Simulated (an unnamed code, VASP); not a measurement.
# Two plane-wave programs on As

```
As
1.0
     1.87999    1.08541    3.32765
    -1.87999    1.08541    3.32765
     0.00000   -2.17082    3.32765
As
2
Direct
  0.76951 0.76951 0.76951
  0.23049 0.23049 0.23049
```

Alike in both runs: task single point; functional LDA; k mesh 10 × 10 × 10; no spin polarisation.

|  | VASP | unnamed code |
| --- | --- | --- |
| version | VASP 6.6.1 | unnamed code |
| potentials or method | VASP PAW LDA potentials, release 64 (As), cutoff 500 eV | plane waves (420 eV) with PAW, scalar-relativistic |
| occupations | methfessel-paxton of order 1, width 0.6 eV | cold, width 0.6 eV |
| valence electrons in the cell | 10 | 30 |

The unnamed code gave:

| Item | Value |
| --- | --- |
| pressure (GPa) | -0.2 |
| traceless stress, the component that is largest in VASP (GPa) | 0.48 |

Estimate VASP's values.

pressure (GPa): 0.4; traceless stress, the component that is largest in VASP (GPa): -0.07.

LDA's correlation is that of Perdew and Zunger in VASP and of Perdew and Wang (1992) in the unnamed code. VASP's potentials hold 10 valence electrons a cell and the unnamed code's 30, so a difference there can come from the potentials and not from the codes.

How long it took:

|  | VASP | unnamed code |
| --- | --- | --- |
| wall time | not given | 2.4 s |
| run on | 1 core | 2 threads |
| processor | AMD EPYC 9R45 (Zen 5) | Arm Neoverse V1 |
| launch command | `mpirun -np 1 vasp_std > vasp.out` | `dft run input.yaml --threads 2 --pin off --max-ram 5120MiB --backend cpu --events-out ev --progress --plain --runs-dir out` |

Each time is that of a single run on a shared host, so it is rough. A time includes anything else that the run computed. The unnamed code was a development build. These times show the scale of the cost.
